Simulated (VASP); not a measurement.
## Ni: single point with RPBE

The system is Ni.

```
Ni
1.0
     2.60311    0.00000    0.00000
    -1.30156    2.25436    0.00000
     0.00000    0.00000    4.27900
Ni
2
Direct
  0.33333 0.66667 0.25000
  0.66667 0.33333 0.75000
```

This cell differs from its parent crystal: volume scaled by 1.12.

```
Program             : VASP 6.6.1
Task                : single point
Functional          : RPBE
Potentials or basis : VASP PAW PBE potentials, release 64 (Ni)
Cutoff              : 520 eV
k mesh              : 16 × 16 × 9
Occupations         : fermi-dirac, width 0.1 eV
Spin                : no spin polarisation
```

```json
{"Pressure": "-14.9 GPa", "Band gap on the k mesh": "zero (band 10 reaches 7.55 eV, above the bottom of band 11 at 7.15 eV)"}
```

Stress tensor (GPa, compression positive):
```
-14.81   0.00   0.00
  0.00 -14.81   0.00
  0.00   0.00 -14.97
```

Levels at points of the mesh, in eV from the Fermi level:
| k point | band 7 | band 8 | band 9 | band 10 | band 11 | band 12 | band 13 | band 14 |
| --- | --- | --- | --- | --- | --- | --- | --- | --- |
| (0.00, 0.00, 0.00) | -1.26 | -0.92 | -0.92 | -0.15 | -0.15 | 0.02 | 5.04 | 21.44 |
| (0.50, 0.00, 0.00) | -1.23 | -0.05 | -0.01 | 0.05 | 1.39 | 2.93 | 8.67 | 9.02 |

Wall time 22 s on 1 thread of AMD EPYC 9R45 96-Core Processor (Zen 5), on a shared host, peak memory 0.14 GiB.

Caveat: the PAW data sets were made with another functional, which shifts forces and pressure a little; the run has no spin polarisation. Spin polarisation is off, so any magnetic state and its effect on volume and gap are missing.
